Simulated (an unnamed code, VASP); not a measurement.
# Two plane-wave programs on Al3Si2I

```
Al Si I
1.0
     5.70682    0.00000    0.00000
    -2.85341    4.94225    0.00000
     0.00000    0.00000    4.34579
Al Si I
3 2 1
Direct
  0.50000 0.00000 0.50000
  0.50000 0.50000 0.50000
  0.00000 0.50000 0.50000
  0.33333 0.66667 0.00000
  0.66667 0.33333 0.00000
  0.00000 0.00000 0.00000
```

Change from the starting cell: species swapped into the SmAl3Pd2 type (P6/mmm, No. 191).

Alike in both runs: functional PBE; k mesh 3 × 3 × 3; occupations gaussian, width 0.15 eV; no spin polarisation.

The unnamed code relaxed the structure, and its values are those at the end. VASP's run is a single point on that final structure, the one shown.

|  | VASP | unnamed code |
| --- | --- | --- |
| version | VASP 6.6.1 | unnamed code |
| potentials or method | VASP PAW PBE potentials, release 64 (Al, Si, I) | scalar-relativistic, plane waves, PAW |
| plane-wave cutoff (eV) | 500 | 420 |
| valence electrons in the cell | 24 | 34 |

The unnamed code gave:

| Item | Value |
| --- | --- |
| gap on the k mesh at the Fermi level (eV) | none |
| pressure (GPa) | 0.0 |

Problem. Which values does VASP return?

Solution. gap on the k mesh at the Fermi level (eV): none; pressure (GPa): -0.1.

A gap of «none» marks a metal or a gap that the smearing closes. With one functional, cell and mesh, what is left measures potentials, basis and numerics. VASP's potentials hold 24 valence electrons a cell and the unnamed code's 34, so a difference there can come from the potentials and not from the codes.

The k mesh is coarse, so the values compare programs but aren't converged. Neither program's run includes spin-orbit coupling.

Time and hardware:

- unnamed code: 5.2 s of wall time on 1 thread of an Arm Neoverse V2, started by `dft run input.yaml --threads 1 --pin off --max-ram 2560MiB --backend cpu --events-out ev --progress --plain --runs-dir out`.

Each time is that of a single run on a shared host, so it is rough. The unnamed code's time covers its whole relaxation, of 4 steps. The unnamed code was a development build. These times show the scale of the cost.
